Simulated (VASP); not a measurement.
Write the native input for VASP 6.6.1 that does the following.

```
Task                   : single point
Functional             : r2SCAN
Dispersion             : rVV10
Potentials or basis    : VASP PAW PBE potentials, release 64 (Cd_sv_GW, O)
Cutoff                 : 770 eV
k mesh                 : 8 × 8 × 8
Occupations            : gaussian, width 0.05 eV
Spin                   : no spin polarisation
Dipole correction      : no
Further INCAR settings : ALGO = Normal; EDIFF = 1e-06; NBANDS = 20
```

The system is CdO.

```xyz
2
Lattice="0.0000 2.3120 2.3120 2.3120 0.0000 2.3120 2.3120 2.3120 0.0000" Properties=species:S:1:pos:R:3 pbc="T T T"
Cd    0.0000    0.0000    0.0000
O     2.3120    2.3120    2.3120
```

The input as run:

POSCAR

```
CdO
1.0
    0.0000000000      2.3120028068      2.3120028068
    2.3120028068      0.0000000000      2.3120028068
    2.3120028068      2.3120028068      0.0000000000
Cd O
1 1
Direct
    0.0000000000      0.0000000000      0.0000000000
    0.5000000000      0.5000000000      0.5000000000
```

INCAR.step1

```
PREC = Accurate
ENCUT = 770
ISMEAR = 0
SIGMA = 0.05
LREAL = False
LASPH = True
NELM = 120
NBANDS = 20
GGA = PE
ALGO = Normal
EDIFF = 1E-5
LWAVE = True
LCHARG = False
GGA_COMPAT = False
```

INCAR.step2

```
PREC = Accurate
ENCUT = 770
EDIFF = 1E-6
ISMEAR = 0
SIGMA = 0.05
LREAL = False
LASPH = True
NELM = 120
ALGO = Normal
ISIF = 2
LWAVE = False
LCHARG = False
METAGGA = R2SCAN
LMIXTAU = True
LUSE_VDW = True
IVDW_NL = 2
BPARAM = 11.95
CPARAM = 0.0093
NBANDS = 20
ISTART = 1
GGA_COMPAT = False
```

KPOINTS

```
Automatic mesh
0
Gamma
  8 8 8
```

Potentials or basis: VASP PAW PBE potentials, release 64 (Cd_sv_GW, O).

Command:

```console
$ cat potpaw_PBE.64/Cd_sv_GW/POTCAR potpaw_PBE.64/O/POTCAR > POTCAR
$ cp INCAR.step1 INCAR
$ mpirun -np 1 vasp_std > vasp.out
$ cp INCAR.step2 INCAR
$ mpirun -np 1 vasp_std > vasp.out
```

Results of the run:

- Pressure: 6.6 GPa
- Band gap on the k mesh: 0.18 eV (least direct gap 1.77 eV)

Caveat: the cell stands under pressure; semilocal functionals underestimate gaps, and a narrow one can read as zero; the PAW data sets were made with another functional, which shifts forces and pressure a little.

Run time: 2.8 min on 1 thread of Intel(R) Xeon(R) Platinum 8375C CPU @ 2.90GHz (Ice Lake) (shared host), peak memory 0.3 GiB.
